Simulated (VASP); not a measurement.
# CdTe: relaxation of the atoms with PBE

The system is CdTe.

```
CELL_PARAMETERS angstrom
0.00000 3.20500 3.20500
3.20500 0.00000 3.20500
3.20500 3.20500 0.00000
ATOMIC_POSITIONS crystal
Cd 0.00000 0.00000 0.00000
Te 0.25000 0.25000 0.25000
```

* Program: VASP 6.6.1
* Task: relaxation of the atoms
* Functional: PBE
* Potentials or basis: VASP PAW PBE potentials, release 64 (Cd, Te)
* Cutoff: 450 eV
* k mesh: 8 × 8 × 8
* Occupations: fermi-dirac, width 0.02 eV
* Spin: no spin polarisation
* Dipole correction: no
* Further INCAR settings: ALGO = Normal; EDIFF = 1e-07; IBRION = 2; EDIFFG = -0.02; NSW = 80

- Pressure after relaxing: 4.3 GPa
- Band gap on the k mesh: 0.87 eV

Final structure:
```
CELL_PARAMETERS angstrom
0.00000 3.20500 3.20500
3.20500 0.00000 3.20500
3.20500 3.20500 0.00000
ATOMIC_POSITIONS crystal
Cd 0.00000 0.00000 0.00000
Te 0.25000 0.25000 0.25000
```

Levels at points of the mesh, in eV from the valence-band top:
```
           k point  band 5  band 6  band 7  band 8  band 9  band 10  band 11  band 12  band 13
(0.00, 0.00, 0.00)   -8.12   -8.12    0.00    0.00    0.00     0.87     4.58     4.58     4.58
(0.50, 0.00, 0.00)   -8.11   -7.74   -4.62   -0.83   -0.83     1.85     5.17     5.17     7.10
(0.50, 0.50, 0.00)   -8.09   -7.59   -4.47   -1.98   -1.98     2.53     2.66     9.03     9.30
```

Wall time 14 s on 1 thread of Intel(R) Xeon(R) Processor (Emerald Rapids), with other jobs on the host, peak memory 0.18 GiB.

Caveat: the relaxation stopped at its first step, so nothing moved; spin-orbit coupling is left out, which moves the levels of the heavy elements. Expect the measured gap to be larger: semilocal functionals such as PBE lack the derivative discontinuity.
